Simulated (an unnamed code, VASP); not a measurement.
Two plane-wave programs on CaO

```
Ca O
1.0
     2.90321    0.00435    0.00000
     0.00435    2.90321    0.00000
     0.00000    0.00000    2.90321
Ca O
1 1
Direct
  0.00000 0.00000 0.00000
  0.50000 0.50000 0.50000
```

Change from the starting cell: shear_xy strain +0.3%.

Alike in both runs: task single point; functional r2SCAN; k mesh 8 × 8 × 8; no spin polarisation.

|  | VASP | unnamed code |
| --- | --- | --- |
| version | VASP 6.6.1 | unnamed code |
| potentials or method | VASP PAW PBE potentials, release 64 (Ca_sv, O) | plane waves, PAW |
| plane-wave cutoff (eV) | 520 | 500 |
| occupations | gaussian, width 0.01 eV | fixed |
| valence electrons in the cell | 16 | 16 |

```tsv
	VASP	unnamed code	unnamed code less VASP
gap on the k mesh at the Fermi level (eV)	3.28	3.28	-0.001
pressure (GPa)	1.0	0.0	-1.05
```

VASP's potentials were made for PBE, not for r2SCAN.
